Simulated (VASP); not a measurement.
Here is a VASP 6.6.1 calculation.

File INCAR:

```
SYSTEM = SiSbS3
PREC = Accurate
ENCUT = 500
EDIFF = 1E-6
ISMEAR = 0
SIGMA = 0.2
LREAL = .FALSE.
LASPH = .TRUE.
NELM = 120
ALGO = Normal
ISIF = 2
LWAVE = .FALSE.
LCHARG = .FALSE.
GGA = PE
NBANDS = 22
GGA_COMPAT = .FALSE.
```

The input KPOINTS:

```
Automatic mesh
0
G
  4 4 3
  0 0 0
```

The input POSCAR:

```
SiSbS3
1.0
    2.7883479135     -2.7874365886      0.0000000000
    2.7883479135      2.7874365886      0.0000000000
    0.0000000000      0.0000000000      8.7571940926
Si Sb S
1 1 3
Direct
    0.5000000000      0.5000000000      0.0000000000
    0.0000000000      0.0000000000      0.0000000000
    0.5000000000      0.5000000000      0.2530536736
    0.5000000000      0.5000000000      0.7469463264
    0.5000000000      0.5000000000      0.5000000000
```

Potentials or basis: VASP PAW PBE potentials, release 64 (Si, Sb, S).

Launch:

```bash
$ cat potpaw_PBE.64/Si/POTCAR potpaw_PBE.64/Sb/POTCAR potpaw_PBE.64/S/POTCAR > POTCAR
$ mpirun -np 1 vasp_std > vasp.out
```

Q: Estimate the pressure.

A: -0.2 GPa.

Q: Predict the band gap on the k mesh.

A: Zero (an odd number of electrons rules out a gap without spin polarisation).

Forces in eV/Å, atoms in the order of the input:
```
Si   0.000  0.000  0.000
Sb   0.000  0.000  0.000
S    0.000  0.000  0.029
S    0.000  0.000 -0.029
S    0.000  0.000  0.000
```

Caveat: the k points lie up to 0.40 Å⁻¹ apart, too coarse for converged energies and pressures of a metal; spin-orbit coupling is left out, which moves the levels of the heavy elements; an odd number of electrons without spin polarisation forces a metal; a magnetic or distorted state may lie lower.

The PBE single point behind this (5 atoms in its input) needed 37 s (wall time) on one MPI rank of Intel Xeon (Emerald Rapids). The host was shared with other jobs, which can slow a run.
